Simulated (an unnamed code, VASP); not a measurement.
**One calculation of Cu, two programs**

```
CELL_PARAMETERS angstrom
2.51023 0.00000 0.00000
0.00000 2.51023 0.00000
0.00000 0.00000 29.20000
ATOMIC_POSITIONS crystal
Cu 0.00000 0.00000 0.24530
Cu 0.50000 0.50000 0.30761
Cu 0.00000 0.00000 0.37178
Cu 0.50000 0.50000 0.43592
Cu 0.00000 0.00000 0.50000
Cu 0.50000 0.50000 0.56408
Cu 0.00000 0.00000 0.62822
Cu 0.50000 0.50000 0.69239
Cu 0.00000 0.00000 0.75470
```

Alike in both runs: functional PBE; k mesh 16 × 16 × 1; occupations gaussian, width 0.1 eV; no spin polarisation.

The unnamed code relaxed the structure, and its values are those at the end. VASP's run is a single point on that final structure, the one shown.

|  | VASP | unnamed code |
| --- | --- | --- |
| version | VASP 6.6.1 | unnamed code |
| potentials or method | VASP PAW PBE potentials, release 64 (Cu) | scalar-relativistic, plane waves, PAW |
| plane-wave cutoff (eV) | 520 | 420 |
| valence electrons in the cell | 99 | 171 |

VASP gave:

- gap on the k mesh at the Fermi level (eV): none
- rms of the force components (eV/Å): 0.007

Q: Estimate the unnamed code's values.

A: gap on the k mesh at the Fermi level (eV): none; rms of the force components (eV/Å): 0.000.

A gap of «none» marks a metal or a gap that the smearing closes. VASP's potentials hold 99 valence electrons a cell and the unnamed code's 171, so a difference there can come from the potentials and not from the codes. The unnamed code's warnings: xc potential rough in thin density.

Cost of the runs:

- unnamed code: 41 s of wall time on 8 threads of an Intel Xeon Platinum 8488C (Sapphire Rapids), started by `dft run input.yaml --threads 8 --pin off --max-ram 20480MiB --backend cpu --events-out ev --progress --plain --runs-dir out`.

Each run was timed once on a host shared with other jobs, which can slow it. The unnamed code's time covers its whole relaxation, of 4 steps. The unnamed code was a development build. These times show the scale of the cost.
